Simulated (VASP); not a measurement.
YZr2: relaxation of cell and atoms with PBE+D3(BJ)

YZr2:

```xyz
3
Lattice="3.1341 1.8095 4.4264 -3.1341 1.8095 4.4264 0.0000 -3.6189 4.4264" Properties=species:S:1:pos:R:3 pbc="T T T"
Y     0.0000    0.0000    1.1864
Zr    0.0000    0.0000    8.8528
Zr    0.0000    0.0000    4.4264
```

| Quantity | Value |
| --- | --- |
| Program | VASP 6.6.1 |
| Task | relaxation of cell and atoms |
| Functional | PBE |
| Dispersion | D3(BJ) |
| Potentials or basis | VASP PAW PBE potentials, release 64 (Y_sv, Zr_sv) |
| Cutoff | 600 eV |
| k mesh | 3 × 3 × 3 |
| Occupations | gaussian, width 0.1 eV |
| Spin | no spin polarisation |
| Dipole correction | no |
| Further INCAR settings | ALGO = Fast; EDIFF = 1e-07; IBRION = 2; EDIFFG = -0.04; NSW = 90; ISIF = 3 |

| Quantity | Value |
| --- | --- |
| Relaxed volume | 25.08 Å³/atom |
| Relaxed cell | a = 4.320 Å, b = 4.320 Å, c = 4.320 Å, α = 76.97°, β = 76.97°, γ = 76.97° |
| Space group after relaxing (to 0.1 Å) | R-3m (No. 166) |
| Energy gained by relaxing | 1761.6 meV/atom |
| Ionic steps | 22 |
| Pressure after relaxing | 0.2 GPa |
| Largest force after relaxing | 0.023 eV/Å |
| Band gap on the k mesh | zero (an odd number of electrons rules out a gap without spin polarisation) |
| Dispersion energy per atom | -0.475 eV |

Forces on the atoms (eV/Å):
```
Y    0.000  0.000  0.023
Zr   0.000  0.000 -0.012
Zr   0.000  0.000 -0.011
```

The path:
```
step  energy change (eV)  largest force (eV/Å)  pressure (GPa)  volume (Å³)
   1              0.0000                1.0282          -10.49       150.61
   2             -3.4577                0.8555           -1.86        89.48
   3             -3.4625                0.7984           -1.03        87.92
   4             -3.8622                1.2546           -0.30        82.30
   5             -2.3802                8.0014           21.02        64.18
   6             -3.9660                1.7541            0.66        78.93
   7             -3.9896                2.9206            4.12        73.88
   8             -4.0245                2.2384            2.24        76.08
   9             -4.2578                2.4972            1.90        75.48
  10             -4.2556                3.0491            4.80        73.02
  11             -4.4104                2.7820            2.87        74.34
  12             -4.6999                2.1671            1.73        75.59
  13             -4.9820                2.0679           -1.72        79.39
  14             -4.9968                2.0957           -1.26        78.71
  15             -5.1502                1.3370           -1.02        77.79
  16             -5.2579                0.3537           -0.34        76.21
  17             -5.2603                0.2742           -0.16        75.96
  18             -5.2829                0.1017           -0.11        75.62
  19             -5.2841                0.0914           -0.06        75.52
  20             -5.2842                0.0919           -0.08        75.52
  21             -5.2846                0.0658            0.01        75.41
  22             -5.2848                0.0226            0.17        75.24
```

Final structure:
```
Y Zr
1.0
     2.68863    1.55228    3.00465
    -2.68863    1.55228    3.00465
     0.00000   -3.10457    3.00465
Y Zr
1 2
Direct
  0.02946 0.02946 0.02946
  0.69066 0.69066 0.69066
  0.36922 0.36922 0.36922
```

Levels at points of the mesh, in eV from the Fermi level:
```
           k point  band 16  band 17  band 18  band 19  band 20  band 21
(0.00, 0.00, 0.00)    -0.87    -0.67    -0.67     1.44     1.44     1.49
```

Wall time 31 min on 1 thread of Intel(R) Xeon(R) 6975P-C (Granite Rapids) (shared host), peak memory 0.42 GiB.

Caveat: the k points lie up to 0.51 Å⁻¹ apart in the final cell, too coarse for converged energies and pressures of a metal; the volume moved by over 15 % at a fixed basis, so the end points are rough.
